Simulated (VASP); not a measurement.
A run of VASP 6.6.1:

The input INCAR:

```
METAGGA = R2SCAN ; ISMEAR = 0
SIGMA = 0.03 ; LWAVE = F
LCHARG = F ; NBANDS = 26
PREC = Accurate ; LASPH = T
LREAL = F ; ALGO = Normal
EDIFF = 1E-7 ; NELM = 120
GGA_COMPAT = F ; ENCUT = 510
EFERMI = MIDGAP ; LMIXTAU = T
```

Contents of KPOINTS:

```
Automatic mesh
0
Gamma
  11 11 11
  0 0 0
```

File KPOINTS_OPT:

```
path GXWKGLUWLK,UX
32
line-mode
reciprocal
 0.0000000000  0.0000000000  0.0000000000  G
 0.5000000000  0.0000000000  0.5000000000  X

 0.5000000000  0.0000000000  0.5000000000  X
 0.5000000000  0.2500000000  0.7500000000  W

 0.5000000000  0.2500000000  0.7500000000  W
 0.3750000000  0.3750000000  0.7500000000  K

 0.3750000000  0.3750000000  0.7500000000  K
 0.0000000000  0.0000000000  0.0000000000  G

 0.0000000000  0.0000000000  0.0000000000  G
 0.5000000000  0.5000000000  0.5000000000  L

 0.5000000000  0.5000000000  0.5000000000  L
 0.6250000000  0.2500000000  0.6250000000  U

 0.6250000000  0.2500000000  0.6250000000  U
 0.5000000000  0.2500000000  0.7500000000  W

 0.5000000000  0.2500000000  0.7500000000  W
 0.5000000000  0.5000000000  0.5000000000  L

 0.5000000000  0.5000000000  0.5000000000  L
 0.3750000000  0.3750000000  0.7500000000  K

 0.6250000000  0.2500000000  0.6250000000  U
 0.5000000000  0.0000000000  0.5000000000  X
```

File POSCAR:

```
AlP
1.0
    0.0000000000      2.7255000000      2.7255000000
    2.7255000000      0.0000000000      2.7255000000
    2.7255000000      2.7255000000      0.0000000000
P Al
1 1
Direct
    0.7500000000      0.7500000000      0.7500000000
    0.0000000000      0.0000000000      0.0000000000
```

Potentials or basis: VASP PAW PBE potentials, release 64 (P, Al).

The run is started by

```bash
$ cat potpaw_PBE.64/P/POTCAR potpaw_PBE.64/Al/POTCAR > POTCAR
$ mpirun -np 1 vasp_std > vasp.out
```

Hardware: 1 thread of Intel(R) Xeon(R) 6975P-C (Granite Rapids) (shared host).

Task: Estimate the wall time of this run.

Result: Wall time 5.8 min on 1 thread of Intel(R) Xeon(R) 6975P-C (Granite Rapids) (shared host), peak memory 0.21 GiB. Counts: k points 56.
